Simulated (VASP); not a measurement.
Here is a VASP 6.6.1 calculation.

Contents of INCAR:

```
SYSTEM = Cs
  AGGAC = 1.0
  AGGAX = 1.0
  ALDAC = 0.0
  ALDAX = 1.0
  ALGO = Normal
  EDIFF = 1E-7
  ENCUT = 520
  GGA = B5
  ISIF = 2
  ISMEAR = -1
  LASPH = .TRUE.
  LCHARG = .TRUE.
  LELF = .TRUE.
  LREAL = .FALSE.
  LVHAR = .TRUE.
  LWAVE = .FALSE.
  NBANDS = 20
  NELM = 60
  PREC = Accurate
  SIGMA = 0.1
```

The input KPOINTS:

```
k-points
0
G
  5 5 7
  0 0 0
```

The input POSCAR:

```
Cs
1.0
    9.3276955540      0.0000000000      0.0000000000
   -4.6638477770      8.0780213085      0.0000000000
    0.0000000000      0.0000000000      5.6221391111
Cs
3
Direct
    1.0000000000      1.0000000000      0.0000000000
    0.3333333333      0.6666666667      0.5000000000
    0.6666666667      0.3333333333      0.5000000000
```

Potentials or basis: VASP PAW PBE potentials, release 64 (Cs_sv).

The run is started by

```sh
$ cat potpaw_PBE.64/Cs_sv/POTCAR > POTCAR
$ mpirun -np 1 vasp_std > vasp.out
```

(1) What does it give for the band gap on the k mesh?

(2) Estimate the pressure.

Answers

(1) zero (an odd number of electrons rules out a gap without spin polarisation).

(2) -0.1 GPa.

Caveat: the PAW data sets were made with another functional, which shifts forces and pressure a little; spin-orbit coupling is left out, which moves the levels of the heavy elements.

Timing: the BLYP single point behind this (3 atoms in its input) took 2 min of wall time on one MPI rank of Intel Xeon 6975P-C (Granite Rapids). The host was shared with other jobs, which can slow a run.
